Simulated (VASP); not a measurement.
# WS2 in VASP: single point with PBEsol

Aim: the single point of WS2 with PBEsol.

Program: VASP 6.6.1. These are calculated values, not measurements. Logs are shortened: lines on timing, memory, paths and dates and some standing lists are left out, and cuts for length are marked.

### Step 1. The cell of the first run

The cell holds a wire or tube with vacuum around it, 12 atoms: a = 17.243 Å, b = 3.146 Å, c = 16.848 Å, α = 90.00°, β = 95.87°, γ = 84.77°.

### Step 2. Single point, PBEsol (the distance across one plane changed)

INCAR

```
SYSTEM = WS2
ALGO     = Fast           ! electronic algorithm
EDIFF    = 1E-6           ! SCF threshold, eV
ENCUT    = 520            ! plane-wave cutoff, eV
GGA      = PS             ! functional
ISIF     = 2              ! what is computed and relaxed
ISMEAR   = 0              ! smearing method
ISYM     = 0            
KPAR     = 4            
LASPH    = .True.         ! aspherical terms in the spheres
LCHARG   = .False.        ! write CHGCAR
LREAL    = .False.        ! projectors in reciprocal space
LWAVE    = .False.        ! write WAVECAR
NBANDS   = 64             ! bands
NELM     = 80             ! most SCF steps
PREC     = Accurate       ! precision mode
SIGMA    = 0.05           ! smearing width, eV
```

KPOINTS

```
k-points
0
Gamma
  2 9 3
  0 0 0
```

POSCAR

```
WS2
1.0
   -1.5728881103     -2.7243221217     16.9534210371
    1.5728881103     -2.7243221217      0.0000000000
   14.5676636360      8.4106445216      0.9519545188
W S
4 8
Direct
   -0.0349627731      0.5174813865      0.6226543399
   -0.0079264493      0.0039632247      0.1411626605
   -0.0169385572      0.5084692786      0.3016598870
   -0.0259506652      0.0129753326      0.4621571134
    0.8974785970      0.5512607015      0.1798279642
    0.8884664891      0.0557667554      0.3403251907
    0.8794543812      0.5602728094      0.5008224171
    0.9064907050      0.0467546475      0.0193307378
    0.0896725403      0.9551637298      0.0489982814
    0.0806604324      0.4596697838      0.2094955078
    0.0716483245      0.9641758378      0.3699927343
    0.0626362166      0.4686818917      0.5304899607
```

Potentials or basis: VASP PAW PBE potentials, release 64 (W_sv, S).

On the command line:

```bash
$ cat potpaw_PBE.64/W_sv/POTCAR potpaw_PBE.64/S/POTCAR > POTCAR
$ mpirun -np 4 vasp_std > vasp.out
```

OUTCAR:

```text
SYSTEM = WS2
   EDIFF = 1E-6
   ENCUT = 520
   GGA = PS
   ISIF = 2
   ISMEAR = 0
   ISYM = 0
   LASPH = .True.
   LREAL = .False.
   NELM = 80
   PREC = Accurate

 ion  position               nearest neighbor table
   1  0.965  0.517  0.623-   7 2.40  12 2.40   4 3.15   4 3.15
   2  0.992  0.004  0.141-   8 2.40   9 2.40  10 2.40  10 2.40   5 2.40   5 2.40   3 3.15   3 3.15

   3  0.983  0.508  0.302-  11 2.40  11 2.40  10 2.40   6 2.40   6 2.40   5 2.40   4 3.15   4 3.15
                             2 3.15   2 3.15
   4  0.974  0.013  0.462-   6 2.40   7 2.40   7 2.40  11 2.40  12 2.40  12 2.40   3 3.15   3 3.15
                             1 3.15   1 3.15
   5  0.897  0.551  0.180-   2 2.40   2 2.40   3 2.40
   6  0.888  0.056  0.340-   4 2.40   3 2.40   3 2.40
   7  0.879  0.560  0.501-   4 2.40   4 2.40   1 2.40
   8  0.906  0.047  0.019-   2 2.40
   9  0.090  0.955  0.049-   2 2.40
  10  0.081  0.460  0.209-   2 2.40   2 2.40   3 2.40
  11  0.072  0.964  0.370-   3 2.40   3 2.40   4 2.40
  12  0.063  0.469  0.530-   4 2.40   4 2.40   1 2.40

IMPORTANT INFORMATION: All symmetrisations will be switched off!
NOSYMM: (Re-)initialisation of all symmetry stuff for point group C_1.

----------------------------------------------------------------------------------------

                                     Primitive cell

  volume of cell :     905.2658

  direct lattice vectors                    reciprocal lattice vectors
    -1.572888110 -2.724322122 16.953421037    -0.002864828 -0.001654009  0.058453565
     1.572888110 -2.724322122  0.000000000     0.160375697 -0.274470837 -0.029226782
    14.567663636  8.410644522  0.951954519     0.051019912  0.029456360  0.009466952

  length of vectors
    17.242806990  3.145776221 16.848204132     0.058547094  0.319231592  0.059668516

  position of ions in fractional coordinates (direct lattice)
     0.965037227  0.517481387  0.622654340
     0.992073551  0.003963225  0.141162661
     0.983061443  0.508469279  0.301659887
     0.974049335  0.012975333  0.462157113
     0.897478597  0.551260701  0.179827964
     0.888466489  0.055766755  0.340325191
     0.879454381  0.560272809  0.500822417
     0.906490705  0.046754648  0.019330738
     0.089672540  0.955163730  0.048998281
     0.080660432  0.459669784  0.209495508
     0.071648325  0.964175838  0.369992734
     0.062636217  0.468681892  0.530489961

  ion indices of the primitive-cell ions
   primitive index   ion index
                 1           1
                 2           2
                 3           3
                 4           4
                 5           5
                 6           6
                 7           7
                 8           8
                 9           9
                10          10
                11          11
                12          12

----------------------------------------------------------------------------------------

 KPOINTS: k-points

Automatic generation of k-mesh.
 Grid dimensions read from file:
 generate k-points for:    2    9    3

 Generating k-lattice:

  Cartesian coordinates                     Fractional coordinates (reciprocal lattice)
    -0.001432414 -0.000827005  0.029226782     0.500000000  0.000000000  0.000000000
     0.017819522 -0.030496760 -0.003247420    -0.000000000  0.111111111  0.000000000
     0.017006637  0.009818787  0.003155651     0.000000000 -0.000000000  0.333333333

  Length of vectors
     0.029273547  0.035470177  0.019889505

  Shift w.r.t. Gamma in fractional coordinates (k-lattice)
     0.000000000  0.000000000  0.000000000

 -----------------------------------------------------------------------------
|                                                                             |
|           W    W    AA    RRRRR   N    N  II  N    N   GGGG   !!!           |
|           W    W   A  A   R    R  NN   N  II  NN   N  G    G  !!!           |
|           W    W  A    A  R    R  N N  N  II  N N  N  G       !!!           |
|           W WW W  AAAAAA  RRRRR   N  N N  II  N  N N  G  GGG   !            |
|           WW  WW  A    A  R   R   N   NN  II  N   NN  G    G                |
|           W    W  A    A  R    R  N    N  II  N    N   GGGG   !!!           |
|                                                                             |
|     Your reciprocal lattice and k-lattice belong to different lattice       |
|     classes:                                                                |
|                                                                             |
|        The reciprocal lattice is base-centered monoclinic,                  |
|        whereas your k-lattice is triclinic.                                 |
|                                                                             |
|     Results are often still useful ...                                      |
|                                                                             |
 -----------------------------------------------------------------------------

 WARNING: IBZKPT: internal override: KBLOWUP is changed to .FALSE.
      ... skipping the blow-up phase ...

 Subroutine IBZKPT returns following result:
 ===========================================

 Found     28 irreducible k-points:

 Following reciprocal coordinates:
            Coordinates               Weight
  0.000000  0.000000  0.000000      1.000000
  0.500000 -0.000000  0.000000      1.000000
 -0.000000  0.111111 -0.000000      2.000000
  0.500000  0.111111 -0.000000      2.000000
  0.000000  0.222222 -0.000000      2.000000
  0.500000  0.222222 -0.000000      2.000000
[... 16 lines left out ...]
 -0.000000 -0.333333  0.333333      2.000000
  0.500000 -0.333333  0.333333      2.000000
 [... further k-points ...]
   k-points           NKPTS =     28   k-points in BZ     NKDIM =     28   number of bands    NBANDS=     64
   number of dos      NEDOS =    301   number of ions     NIONS =     12
   total plane-waves  NPLWV = 387072
   dimension x,y,z NGX =   128 NGY =   24 NGZ =  126
   dimension x,y,z NGXF=   256 NGYF=   48 NGZF=  252
   ions per type =               4   8
   NGX,Y,Z   is equivalent  to a cutoff of  12.34, 12.68, 12.43 a.u.
   NGXF,Y,Z  is equivalent  to a cutoff of  24.68, 25.37, 24.87 a.u.
 SYSTEM =  WS2
   PREC   = accura    normal or accurate (medium, high low for compatibility)
   ISTART =      0    job   : 0-new  1-cont  2-samecut
   ICHARG =      2    charge: 1-file 2-atom 10-const
   ISPIN  =      1    spin polarized calculation?
   LNONCOLLINEAR =      F non collinear calculations
   LSORBIT =      F    spin-orbit coupling
   LASPH  =      T    aspherical Exc in radial PAW
   ENCUT  =  520.0 eV  38.22 Ry    6.18 a.u.  32.06  5.85 31.33*2*pi/ulx,y,z
   NELM   =     80;   NELMIN=  2; NELMDL= -5     # of ELM steps
   EDIFF  = 0.1E-05   stopping-criterion for ELM
   LREAL  =      F    real-space projection
   EDIFFG = 0.1E-04   stopping-criterion for IOM
   NSW    =      0    number of steps for IOM
   IBRION =     -1    ionic relax: 0-MD 1-quasi-New 2-CG
   NFREE  =      0    steps in history (QN), initial steepest desc. (CG)
   ISIF   =      2    stress and relaxation
   ISYM   =      0    0-nonsym 1-usesym 2-fastsym
   POTIM  = 0.5000    time-step for ionic-motion
   TEBEG  =    0.0;   TEEND  =   0.0 temperature during run
   PSTRESS=    0.0 pullay stress
   NELECT =     104.0000    total number of electrons
   NUPDOWN=      -1.0000    fix difference up-down
   EMIN   =  10.00;   EMAX   =-10.00  energy-range for DOS
   EFERMI =   0.00;   METHOD = LEGACY
   ISMEAR =     0;   SIGMA  =   0.05  broadening in eV -4-tet -1-fermi 0-gaus
   EFERMI_NEDOS =   21; number of points for ismear=-14 and -15
   IALGO  =     68    algorithm
   IMIX   =      4    mixing-type and parameters
     AMIX     =   0.40;   BMIX     =  1.00
     AMIX_MAG =   1.60;   BMIX_MAG =  1.00
  volume/ion in A,a.u.               =      75.44       509.09
  Fermi-wavevector in a.u.,A,eV,Ry     =   0.795843  1.503925  8.617462  0.633366
  Thomas-Fermi vector in A             =   1.902250
   LORBIT       =      0    0 simple, 1 ext, 2 COOP (PROOUT), +10 PAW based schemes
   GGA     = PS    functional components
   LHFCALC =     F    Hartree Fock is set to
   AEXX    =    0.0000 exact exchange contribution
   IVDW    =     0    specifies the selected vdW correction
   LEPSILON=     F    determine dielectric tensor
   LRPA    =     F    only Hartree local field effects (RPA)
 non-spin polarized calculation
 RMM-DIIS sequential band-by-band and
 Gauss-broadening in eV      SIGMA  =   0.05
  energy-cutoff  :      520.00
  volume of cell :      905.27
 maximum number of plane-waves:     24453
   NGX = 63   NGY = 11   NGZ = 63

 number of electron     104.0000000 magnetization

 Free energy of the ion-electron system (eV)
  ---------------------------------------------------
  ext. energy  EPLUGINS =         0.00000000
  ---------------------------------------------------
  free energy    TOTEN  =       -91.18679280 eV

  energy without entropy =      -91.16812274  energy(sigma->0) =      -91.17745777

 E-fermi :  -2.1805     XC(G=0):  -3.4189

 val. band max:       -2.1958091002   @ k =   0.0000   0.2222   0.3333
 cond. band min:      -2.1499494526   @ k =   0.5000   0.0000   0.3333
 fundamental gap:      0.0458596476
 Fermi energy:        -2.1805145966

 k-point     1 :       0.0000    0.0000    0.0000
  band No.  band energies     occupation
      1     -76.9793      2.00000
      2     -76.7860      2.00000
      3     -76.7215      2.00000
      4     -76.7124      2.00000
      5     -41.3028      2.00000
      6     -41.2106      2.00000
[... 1597 lines left out ...]
     63       0.6778      0.00000
     64       0.9445      0.00000

 [... further k-points ...]

------------------------ aborting loop because EDIFF is reached ----------------------------------------

  FORCE on cell =-STRESS in cart. coord.  units (eV):
  Direction    XX          YY          ZZ          XY          YZ          ZX
  --------------------------------------------------------------------------------------
  -------------------------------------------------------------------------------------
  Total       -9.1057446    -10.1785787     -3.5704949      0.9289888     -0.0027848     -0.0043965
  in kB      -16.1157287    -18.0144756     -6.3192117      1.6441634     -0.0049287     -0.0077811
  external PRESSURE =     -13.4831387 kB  Pullay stress =       0.0000000 kB

 VOLUME and BASIS-vectors are now :
 -----------------------------------------------------------------------------
  energy-cutoff  :      520.00
  volume of cell :      905.27
      direct lattice vectors                 reciprocal lattice vectors
    -1.572888110 -2.724322122 16.953421037    -0.002864828 -0.001654009  0.058453565
     1.572888110 -2.724322122  0.000000000     0.160375697 -0.274470837 -0.029226782
    14.567663636  8.410644522  0.951954519     0.051019912  0.029456360  0.009466952

 POSITION                                       TOTAL-FORCE (eV/Angst)
 -----------------------------------------------------------------------------------
      8.36666      1.19807     16.95342        -3.079496     -1.778211      0.003736
      0.50222     -1.52626     16.95342        -0.872174     -0.503332      0.011564
      3.64800     -1.52626     16.95342         0.404927      0.233963     -0.000839
      5.22089      1.19807     16.95342        -0.162661     -0.093952      0.002504
      2.07511     -2.43436     15.38652        -0.111905     -0.064603      0.078980
      3.64800      0.28996     15.38652         0.023190      0.013337     -0.127955
      6.79378      0.28996     15.38652         1.531032      0.883792      0.325962
     -1.07066     -2.43436     15.38652         0.407795      0.235665      0.818554
      2.07511     -2.43436      1.56690         0.418539      0.241478     -0.830618
      3.64800      0.28996      1.56690        -0.112089     -0.064732     -0.080668
      6.79378      0.28996      1.56690         0.022946      0.013328      0.127443
      8.36666      3.01428      1.56690         1.529896      0.883267     -0.328663
 -----------------------------------------------------------------------------------
    total drift:                               -0.000366     -0.000129      0.000141

  FREE ENERGIE OF THE ION-ELECTRON SYSTEM (eV)
  ---------------------------------------------------
  free  energy   TOTEN  =       -91.1867927982 eV

  energy  without entropy=      -91.1681227397  energy(sigma->0) =      -91.17745777
```

Wall time 36 min (4 MPI ranks of Oxide Virtual Turin-like, shared host); peak memory 1.6 GiB.

Results:

| Item | Value |
| --- | --- |
| Free energy | -91.1868 eV |
| Largest force | 3.556 eV/Å |
| Band gap on the k mesh | zero (bands 52 and 53 overlap by 0.19 eV) |

Forces on the atoms (eV/Å):
```
W   -3.079 -1.778  0.004
W   -0.872 -0.503  0.012
W    0.405  0.234 -0.001
W   -0.163 -0.094  0.003
S   -0.112 -0.065  0.079
S    0.023  0.013 -0.128
S    1.531  0.884  0.326
S    0.408  0.236  0.819
S    0.419  0.241 -0.831
S   -0.112 -0.065 -0.081
S    0.023  0.013  0.127
S    1.530  0.883 -0.329
```

Levels at points of the mesh, in eV from the Fermi level:
```csv
k point,band 49,band 50,band 51,band 52,band 53,band 54
"(0.00, 0.00, 0.00)",-0.69,-0.54,-0.17,0.03,0.08,0.73
"(0.50, 0.00, 0.00)",-0.69,-0.54,-0.17,0.03,0.08,0.73
```

Caveat: the cell differs from its parent crystal (the distance across one plane changed); the PAW data sets were made with another functional, which shifts forces and pressure a little; spin-orbit coupling is left out, which moves the levels of the heavy elements.

The gap in the log of VASP goes by the Fermi energy; the results here count the filled bands.